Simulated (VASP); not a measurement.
Set up this calculation in VASP 6.6.1, as the native input.

| Item | Value |
| --- | --- |
| Task | single point |
| Functional | PBEsol |
| Potentials or basis | VASP PAW PBE potentials, release 64 (In_d, P) |
| Cutoff | 500 eV |
| k mesh | 4 × 4 × 4 |
| Occupations | gaussian, width 0.01 eV |
| Spin | no spin polarisation |
| Dipole correction | no |
| Further INCAR settings | ALGO = Normal; EDIFF = 1e-06; NBANDS = 16 |

The structure of InP (gw) lies in POSCAR:

```
InP
1.0
    0.0148288013      2.9537512039      2.9228706287
    2.9537512039      0.0148288013      2.9228706287
    2.9685800052      2.9685800052      0.0000000000
In P
1 1
Direct
    0.0008528544      0.0008528544     -0.0008528544
    0.2491471456      0.2491471456      0.2508528544
```

One way to write it, as run:

INCAR

```
SYSTEM = InP
  PREC = Accurate
  ENCUT = 500
  EDIFF = 1E-6
  ISMEAR = 0
  SIGMA = 0.01
  LREAL = .False.
  LASPH = .True.
  NELM = 120
  ALGO = Normal
  ISIF = 2
  LWAVE = .False.
  LCHARG = .False.
  GGA = PS
  NBANDS = 16
  GGA_COMPAT = .False.
```

KPOINTS

```
regular mesh
0
Gamma
  4 4 4
  0 0 0
```

Potentials or basis: VASP PAW PBE potentials, release 64 (In_d, P).

The run is started by

```console
$ cat potpaw_PBE.64/In_d/POTCAR potpaw_PBE.64/P/POTCAR > POTCAR
$ mpirun -np 1 vasp_std > vasp.out
```

It gave:

```
Pressure               : -0.1 GPa
Band gap on the k mesh : 0.49 eV, direct
```

Caveat: the k points lie up to 0.46 Å⁻¹ apart; the PAW data sets were made with another functional, which shifts forces and pressure a little; spin-orbit coupling is left out, which moves the levels of the heavy elements.

Wall time 14 s on 1 thread of Intel(R) Xeon(R) Platinum 8124M CPU @ 3.00GHz (Skylake/Cascade Lake), with other jobs on the host, peak memory 0.17 GiB.
